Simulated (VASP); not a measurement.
# Te (R-3m) in VASP: notebook

The runs below take Te through single point, with PBE.

All numbers are computed with VASP 6.6.1; they aren't measurements. Logs are shortened: lines on timing, memory, paths and dates and some standing lists are left out, and cuts for length are marked.

### 1 The cell of the first run

The typed cell holds 2 atoms: a = 3.469 Å, b = 3.469 Å, c = 3.469 Å, α = 59.98°, β = 59.98°, γ = 59.98°.

This isn't the form of Te at room conditions, which is trigonal, of chains.

### 2 Single point, PBE (14.75 Å³/atom)

Contents of INCAR:

```
SYSTEM = Te
PREC     = Accurate       ! precision mode
ENCUT    = 520            ! plane-wave cutoff, eV
EDIFF    = 1E-6           ! SCF threshold, eV
ISMEAR   = -1             ! smearing method
SIGMA    = 0.05           ! smearing width, eV
LREAL    = .FALSE.        ! projectors in reciprocal space
LASPH    = .TRUE.         ! aspherical terms in the spheres
NELM     = 100            ! most SCF steps
ALGO     = Normal         ! electronic algorithm
ISIF     = 2              ! what is computed and relaxed
LWAVE    = .FALSE.        ! write WAVECAR
LCHARG   = .FALSE.        ! write CHGCAR
GGA      = PE             ! functional
NBANDS   = 13             ! bands
```

Contents of KPOINTS:

```
regular mesh
0
G
  12 12 12
  0 0 0
```

Contents of POSCAR:

```
Te
1.0
    1.7339857363     -1.0011171316      2.8328086997
    0.0000000000      2.0022342633      2.8328086997
   -1.7339857363     -1.0011171316      2.8328086997
Te
2
Direct
    0.2500000000      0.2500000000      0.2500000000
   -0.2500000000     -0.2500000000     -0.2500000000
```

Potentials or basis: VASP PAW PBE potentials, release 64 (Te).

On the command line:

```
$ cat potpaw_PBE.64/Te/POTCAR > POTCAR
$ mpirun -np 1 vasp_std > vasp.out
```

OUTCAR:

```text
SYSTEM = Te
   PREC = Accurate
   ENCUT = 520
   EDIFF = 1E-6
   ISMEAR = -1
   LREAL = .FALSE.
   LASPH = .TRUE.
   NELM = 100
   ISIF = 2
   GGA = PE

 ion  position               nearest neighbor table
   1  0.250  0.250  0.250-   2 2.45   2 2.45   2 2.45   2 2.45   2 2.45   2 2.45
   2  0.750  0.750  0.750-   1 2.45   1 2.45   1 2.45   1 2.45   1 2.45   1 2.45

  LATTYP: Found a trigonal (rhomboedric) cell.
 ALAT       =     3.4689691804
 COS(alpha) =     0.5002875679

  Lattice vectors:

 A1 = (   1.7339857363,  -1.0011171316,   2.8328086997)
 A2 = (   0.0000000000,   2.0022342633,   2.8328086997)
 A3 = (  -1.7339857363,  -1.0011171316,   2.8328086997)

Analysis of symmetry for initial positions (statically):
=====================================================================
 Subroutine PRICEL returns following result:

  LATTYP: Found a trigonal (rhomboedric) cell.
 ALAT       =     2.4525789136
 COS(alpha) =     0.0002876506

  Lattice vectors:

 A1 = (   1.7339857363,   1.0011171317,   1.4164043499)
 A2 = (  -1.7339857363,   1.0011171317,   1.4164043498)
 A3 = (   0.0000000000,  -2.0022342633,   1.4164043499)

   2 primitive cells build up your supercell.

 Routine SETGRP: Setting up the symmetry group for a
 trigonal (rhombohedral) supercell.

 Subroutine GETGRP returns: Found 12 space group operations
 (whereof 12 operations were pure point group operations)
 out of a pool of 12 trial point group operations.

The static configuration has the point symmetry D_3d.

Analysis of symmetry for dynamics (positions and initial velocities):
=====================================================================
 Subroutine PRICEL returns following result:

  LATTYP: Found a trigonal (rhomboedric) cell.
 ALAT       =     2.4525789136
 COS(alpha) =     0.0002876506

  Lattice vectors:

 A1 = (   1.7339857363,   1.0011171317,   1.4164043499)
 A2 = (  -1.7339857363,   1.0011171317,   1.4164043498)
 A3 = (   0.0000000000,  -2.0022342633,   1.4164043499)

   2 primitive cells build up your supercell.

 Routine SETGRP: Setting up the symmetry group for a
 trigonal (rhombohedral) supercell.

 Subroutine GETGRP returns: Found 12 space group operations
 (whereof 12 operations were pure point group operations)
 out of a pool of 12 trial point group operations.

The dynamic configuration has the point symmetry D_3d.

 Subroutine INISYM returns: Found 12 space group operations
 (whereof 12 operations are pure point group operations),
 and found     2 'primitive' translations

----------------------------------------------------------------------------------------

                                     Primitive cell

  volume of cell :      14.7526

  direct lattice vectors                    reciprocal lattice vectors
     1.733985736  1.001117132  1.416404350     0.288353006  0.166480686  0.235337694
    -1.733985736  1.001117132  1.416404350    -0.288353006  0.166480686  0.235337694
     0.000000000 -2.002234263  1.416404350    -0.000000000 -0.332961372  0.235337694

  length of vectors
     2.452578914  2.452578914  2.452578914     0.407734111  0.407734111  0.407734111

  position of ions in fractional coordinates (direct lattice)
     0.500000000  0.500000000  0.500000000

  ion indices of the primitive-cell ions
   primitive index   ion index
                 1           1

----------------------------------------------------------------------------------------

 KPOINTS: regular mesh

Automatic generation of k-mesh.
 Grid dimensions read from file:
 generate k-points for:   12   12   12

 Generating k-lattice:

  Cartesian coordinates                     Fractional coordinates (reciprocal lattice)
     0.024029417 -0.013873390  0.009805737     0.083333333  0.000000000  0.000000000
     0.000000000  0.027746781  0.009805737     0.000000000  0.083333333  0.000000000
    -0.024029417 -0.013873390  0.009805737     0.000000000  0.000000000  0.083333333

  Length of vectors
     0.029428495  0.029428495  0.029428495

  Shift w.r.t. Gamma in fractional coordinates (k-lattice)
     0.000000000  0.000000000  0.000000000

 Subroutine IBZKPT returns following result:
 ===========================================

 Found    189 irreducible k-points:

 Following reciprocal coordinates:
            Coordinates               Weight
  0.000000  0.000000  0.000000      1.000000
  0.083333  0.000000 -0.000000      6.000000
  0.166667  0.000000 -0.000000      6.000000
  0.250000 -0.000000 -0.000000      6.000000
  0.333333 -0.000000 -0.000000      6.000000
  0.416667  0.000000 -0.000000      6.000000
[... 16 lines left out ...]
  0.500000  0.166667 -0.000000     12.000000
 -0.416667  0.166667  0.000000     12.000000
 [... further k-points ...]
   k-points           NKPTS =    189   k-points in BZ     NKDIM =    189   number of bands    NBANDS=     13
   number of dos      NEDOS =    301   number of ions     NIONS =      2
   total plane-waves  NPLWV =  21952
   dimension x,y,z NGX =    28 NGY =   28 NGZ =   28
   dimension x,y,z NGXF=    56 NGYF=   56 NGZF=   56
   ions per type =               2
   NGX,Y,Z   is equivalent  to a cutoff of  13.42, 13.42, 13.42 a.u.
   NGXF,Y,Z  is equivalent  to a cutoff of  26.84, 26.84, 26.84 a.u.
 SYSTEM =  Te
   PREC   = accura    normal or accurate (medium, high low for compatibility)
   ISTART =      0    job   : 0-new  1-cont  2-samecut
   ICHARG =      2    charge: 1-file 2-atom 10-const
   ISPIN  =      1    spin polarized calculation?
   LNONCOLLINEAR =      F non collinear calculations
   LSORBIT =      F    spin-orbit coupling
   LASPH  =      T    aspherical Exc in radial PAW
   ENCUT  =  520.0 eV  38.22 Ry    6.18 a.u.   6.45  6.45  6.45*2*pi/ulx,y,z
   NELM   =    100;   NELMIN=  2; NELMDL= -5     # of ELM steps
   EDIFF  = 0.1E-05   stopping-criterion for ELM
   LREAL  =      F    real-space projection
   EDIFFG = 0.1E-04   stopping-criterion for IOM
   NSW    =      0    number of steps for IOM
   IBRION =     -1    ionic relax: 0-MD 1-quasi-New 2-CG
   NFREE  =      0    steps in history (QN), initial steepest desc. (CG)
   ISIF   =      2    stress and relaxation
   ISYM   =      2    0-nonsym 1-usesym 2-fastsym
   POTIM  = 0.5000    time-step for ionic-motion
   TEBEG  =    0.0;   TEEND  =   0.0 temperature during run
   PSTRESS=    0.0 pullay stress
   NELECT =      12.0000    total number of electrons
   NUPDOWN=      -1.0000    fix difference up-down
   EMIN   =  10.00;   EMAX   =-10.00  energy-range for DOS
   EFERMI =   0.00;   METHOD = LEGACY
   ISMEAR =    -1;   SIGMA  =   0.05  broadening in eV -4-tet -1-fermi 0-gaus
   EFERMI_NEDOS =   21; number of points for ismear=-14 and -15
   IALGO  =     38    algorithm
   IMIX   =      4    mixing-type and parameters
     AMIX     =   0.40;   BMIX     =  1.00
     AMIX_MAG =   1.60;   BMIX_MAG =  1.00
  volume/ion in A,a.u.               =      14.75        99.56
  Fermi-wavevector in a.u.,A,eV,Ry     =   1.212930  2.292105 20.016868  1.471198
  Thomas-Fermi vector in A             =   2.348398
   LORBIT       =      0    0 simple, 1 ext, 2 COOP (PROOUT), +10 PAW based schemes
   GGA     = PE    functional components
   LHFCALC =     F    Hartree Fock is set to
   AEXX    =    0.0000 exact exchange contribution
   IVDW    =     0    specifies the selected vdW correction
   LEPSILON=     F    determine dielectric tensor
   LRPA    =     F    only Hartree local field effects (RPA)
 non-spin polarized calculation
  energy-cutoff  :      520.00
  volume of cell :       29.51
 maximum number of plane-waves:       821
 NGX is ok and might be reduce to    28

 number of electron      12.0000000 magnetization

 Free energy of the ion-electron system (eV)
  ---------------------------------------------------
  ext. energy  EPLUGINS =         0.00000000
  ---------------------------------------------------
  free energy    TOTEN  =         6.24598016 eV

  energy without entropy =        6.25217671  energy(sigma->0) =        6.24907844

 E-fermi :  20.8644     XC(G=0): -13.1267

 val. band max:       20.8560117521   @ k =   0.4167   0.4167   0.3333
 cond. band min:      20.9325486311   @ k =   0.0833   0.0833  -0.0000
 fundamental gap:      0.0765368790
 Fermi energy:        20.8643747177

 k-point     1 :       0.0000    0.0000    0.0000
  band No.  band energies     occupation
      1      -1.8773      2.00000
      2      14.8068      2.00000
      3      14.8165      2.00000
      4      14.8165      2.00000
      5      18.6090      2.00000
      6      22.6844      0.00000
      7      22.6936      0.00000
      8      22.6936      0.00000
      9      23.1367      0.00000
     10      23.1367      0.00000
     11      23.1376      0.00000
     12      23.6905      0.00000
     13      26.8025      0.00000

 k-point     2 :       0.0833    0.0000   -0.0000
  band No.  band energies     occupation
      1      -1.7390      2.00000
      2      13.5729      2.00000
      3      14.8208      2.00000
      4      14.8292      2.00000
      5      19.3972      2.00000
      6      22.2128      0.00000
      7      22.3886      0.00000
      8      22.3889      0.00000
      9      22.8017      0.00000
     10      22.9172      0.00000
     11      22.9256      0.00000
     12      25.0548      0.00000
     13      27.6805      0.00000

 k-point     3 :       0.1667    0.0000   -0.0000
  band No.  band energies     occupation
      1      -1.3237      2.00000
      2      11.3423      2.00000
      3      14.8788      2.00000
      4      14.8865      2.00000
      5      19.7797      2.00000
      6      21.0159      0.09210
      7      21.0164      0.09130
      8      22.0229      0.00000
      9      22.9320      0.00000
     10      23.5907      0.00000
     11      23.5996      0.00000
     12      27.4693      0.00000
     13      29.4477      0.00000
[... 305 lines left out ...]
 k-point    23 :       0.5000    0.1667   -0.0000
  band No.  band energies     occupation
      1       2.5256      2.00000
      2       4.6957      2.00000
      3      12.3274      2.00000
      4      13.3847      2.00000
      5      15.5049      2.00000
      6      20.3706      1.99990
      7      21.9945      0.00000
      8      23.0070      0.00000
      9      24.7862      0.00000
     10      29.1664      0.00000
     11      29.9262      0.00000
     12      30.7213      0.00000
     13      32.3516      0.00000

 k-point    24 :      -0.4167    0.1667    0.0000
  band No.  band energies     occupation
      1       3.0325      2.00000
      2       4.0907      2.00000
      3      11.6654      2.00000
      4      14.0653      2.00000
      5      16.1042      2.00000
      6      19.4839      2.00000
      7      21.6224      0.00000
      8      23.7201      0.00000
      9      26.5975      0.00000
     10      27.2175      0.00000
     11      27.6883      0.00000
     12      32.6111      0.00000
     13      33.8450      0.00000

 [... further k-points ...]
[... 5 lines left out ...]
  --------------------------------------------------------------------------------------
  -------------------------------------------------------------------------------------
  Total       40.6374041     40.6374041     40.6479810      0.0000000      0.0000000      0.0000000
  in kB     2206.6712038   2206.6712038   2207.2455492      0.0000000      0.0000000      0.0000000
  external PRESSURE =    2206.8626522 kB  Pullay stress =       0.0000000 kB

 VOLUME and BASIS-vectors are now :
 -----------------------------------------------------------------------------
  energy-cutoff  :      520.00
  volume of cell :       29.51
      direct lattice vectors                 reciprocal lattice vectors
     1.733985736 -1.001117132  2.832808700     0.288353006 -0.166480686  0.117668847
     0.000000000  2.002234263  2.832808700     0.000000000  0.332961372  0.117668847
    -1.733985736 -1.001117132  2.832808700    -0.288353006 -0.166480686  0.117668847

 POSITION                                       TOTAL-FORCE (eV/Angst)
 -----------------------------------------------------------------------------------
      0.00000      0.00000      2.12461         0.000000     -0.000000      0.000000
      0.00000      0.00000      6.37382        -0.000000      0.000000     -0.000000
 -----------------------------------------------------------------------------------
    total drift:                               -0.000000     -0.000000     -0.000000

  FREE ENERGIE OF THE ION-ELECTRON SYSTEM (eV)
  ---------------------------------------------------
  free  energy   TOTEN  =         6.2459801641 eV

  energy  without entropy=        6.2521767092  energy(sigma->0) =        6.24907844
```

Run time: 25 s. Hardware: 1 thread of Intel Xeon 6975P-C (Granite Rapids), shared host; peak memory 0.2 GiB.

Results:

| Property | Result |
| --- | --- |
| Free energy | 6.2460 eV |
| Pressure | 220.7 GPa |
| Band gap on the k mesh | zero (bands 6 and 7 overlap by 3.47 eV) |

Caveat: the cell stands under pressure; spin-orbit coupling is left out, which moves the levels of the heavy elements.

### 3 Single point, PBE (18.03 Å³/atom)

This run uses another cell than the first one, of 18.03 Å³/atom.

Contents of INCAR:

```
PREC = Accurate ; ENCUT = 520
EDIFF = 1E-6 ; ISMEAR = -1
SIGMA = 0.05 ; LREAL = False
LASPH = True ; NELM = 100
ALGO = Normal ; ISIF = 2
LWAVE = False ; LCHARG = False
GGA = PE ; NBANDS = 13
```

Contents of KPOINTS:

```
regular mesh
0
Gamma
  12 12 12
```

Contents of POSCAR:

```
Te
1.0
    1.8539395923     -1.0703725227      3.0287770515
    0.0000000000      2.1407450454      3.0287770515
   -1.8539395923     -1.0703725227      3.0287770515
Te
2
Direct
    0.2500000000      0.2500000000      0.2500000000
   -0.2500000000     -0.2500000000     -0.2500000000
```

Potentials or basis: VASP PAW PBE potentials, release 64 (Te).

On the command line:

```
$ cat potpaw_PBE.64/Te/POTCAR > POTCAR
$ mpirun -np 1 vasp_std > vasp.out
```

OUTCAR:

```text
PREC = Accurate
   ENCUT = 520
   EDIFF = 1E-6
   ISMEAR = -1
   LREAL = False
   LASPH = True
   NELM = 100
   ISIF = 2
   GGA = PE

 ion  position               nearest neighbor table
   1  0.250  0.250  0.250-   2 2.62   2 2.62   2 2.62   2 2.62   2 2.62   2 2.62
   2  0.750  0.750  0.750-   1 2.62   1 2.62   1 2.62   1 2.62   1 2.62   1 2.62

  LATTYP: Found a trigonal (rhomboedric) cell.
 ALAT       =     3.7089459119
 COS(alpha) =     0.5002875679

  Lattice vectors:

 A1 = (   1.8539395923,  -1.0703725227,   3.0287770515)
[... 581 lines left out ...]
      9      22.0277      0.00000
     10      22.7737      0.00000
     11      22.9267      0.00000
     12      27.8007      0.00000
     13      27.9986      0.00000

 [... further k-points ...]
[... 5 lines left out ...]
  --------------------------------------------------------------------------------------
  -------------------------------------------------------------------------------------
  Total       24.4480052     24.4480052     24.4616139      0.0000000     -0.0000000      0.0000000
  in kB     1086.1878098   1086.1878098   1086.7924208      0.0000000     -0.0000000      0.0000000
  external PRESSURE =    1086.3893468 kB  Pullay stress =       0.0000000 kB

 VOLUME and BASIS-vectors are now :
 -----------------------------------------------------------------------------
  energy-cutoff  :      520.00
  volume of cell :       36.06
      direct lattice vectors                 reciprocal lattice vectors
     1.853939592 -1.070372523  3.028777052     0.269695950 -0.155709029  0.110055421
     0.000000000  2.140745045  3.028777052     0.000000000  0.311418059  0.110055421
    -1.853939592 -1.070372523  3.028777052    -0.269695950 -0.155709029  0.110055421

 POSITION                                       TOTAL-FORCE (eV/Angst)
 -----------------------------------------------------------------------------------
      0.00000      0.00000      2.27158         0.000000      0.000000     -0.000000
      0.00000      0.00000      6.81475         0.000000     -0.000000      0.000000
 -----------------------------------------------------------------------------------
    total drift:                               -0.000000     -0.000000     -0.000000

  FREE ENERGIE OF THE ION-ELECTRON SYSTEM (eV)
  ---------------------------------------------------
  free  energy   TOTEN  =        -0.1462358058 eV

  energy  without entropy=       -0.1389884700  energy(sigma->0) =       -0.14261214
```

OSZICAR:

```text
N       E                     dE             d eps       ncg     rms          rms(c)
DAV:   1     0.532433790535E+02    0.53243E+02   -0.49869E+03  4914   0.793E+02
DAV:   2     0.218947176826E+01   -0.51054E+02   -0.48378E+02  6449   0.135E+02
DAV:   3    -0.212481952630E+00   -0.24020E+01   -0.23224E+01  6205   0.293E+01
DAV:   4    -0.235302814656E+00   -0.22821E-01   -0.22810E-01  5883   0.343E+00
DAV:   5    -0.235564514921E+00   -0.26170E-03   -0.26170E-03  6253   0.400E-01    0.313E+01
DAV:   6    -0.173375194856E+00    0.62189E-01   -0.18802E-02  5559   0.736E-01    0.188E+01
DAV:   7    -0.146817294893E+00    0.26558E-01   -0.31199E-02  5524   0.954E-01    0.606E-01
DAV:   8    -0.146231030467E+00    0.58626E-03   -0.17255E-03  5709   0.250E-01    0.680E-02
DAV:   9    -0.146235615030E+00   -0.45846E-05   -0.24846E-05  6367   0.326E-02    0.476E-02
DAV:  10    -0.146237619073E+00   -0.20040E-05   -0.19014E-06  5844   0.823E-03    0.103E-02
DAV:  11    -0.146235924949E+00    0.16941E-05   -0.41567E-07  3762   0.371E-03    0.290E-03
DAV:  12    -0.146235805810E+00    0.11914E-06   -0.42838E-08  3422   0.157E-03
   1 F= -.14623581E+00 E0= -.14261214E+00  d E =-.724734E-02
```

stdout:

```text
POSCAR found type information on POSCAR Te
 POSCAR found :  1 types and       2 ions
 scaLAPACK will be used
 LDA part: xc-table for (Slater+PW92), standard interpolation
 POSCAR, INCAR and KPOINTS ok, starting setup
 FFT: planning ... GRIDC
 FFT: planning ... GRID_SOFT
 FFT: planning ... GRID
 WAVECAR not read
 entering main loop
```

Run time: 30 s. Hardware: 1 thread of Intel Xeon 6975P-C (Granite Rapids), shared host; peak memory 0.2 GiB.

What came out:

| Item | Value |
| --- | --- |
| Free energy | -0.1462 eV |
| Pressure | 108.6 GPa |
| Band gap on the k mesh | zero (bands 6 and 7 overlap by 3.92 eV) |

Caveat: the cell stands under pressure; spin-orbit coupling is left out, which moves the levels of the heavy elements.

(Continued in part 2 of 2.)

The gap in the log of VASP goes by the Fermi energy; the results here count the filled bands.